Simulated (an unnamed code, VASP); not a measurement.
## One calculation of SeO, two programs

```
O Se
1.0
     3.15848    0.00000    0.00000
     0.00000    3.15848    0.00000
     0.00000    0.00000    3.15848
O Se
1 1
Cartesian
  0.0000 0.0000 0.0000
  1.5792 1.5792 1.5792
```

Alike in both runs: task single point; functional r2SCAN; k mesh 11 × 11 × 11; no spin polarisation.

|  | VASP | unnamed code |
| --- | --- | --- |
| version | VASP 6.6.1 | unnamed code |
| potentials or method | VASP PAW PBE potentials, release 64 (O, Se) | PAW plane waves |
| plane-wave cutoff (eV) | 660 | 500 |
| occupations | fermi-dirac, width 0.1 eV | fermi-dirac |
| valence electrons in the cell | 12 | 22 |

|  | VASP | unnamed code | unnamed code less VASP |
| --- | --- | --- | --- |
| pressure (GPa) | -18.9 | -18.6 | +0.30 |

VASP's potentials were made for PBE, not for r2SCAN. VASP's potentials hold 12 valence electrons a cell and the unnamed code's 22, so a difference there can come from the potentials and not from the codes.
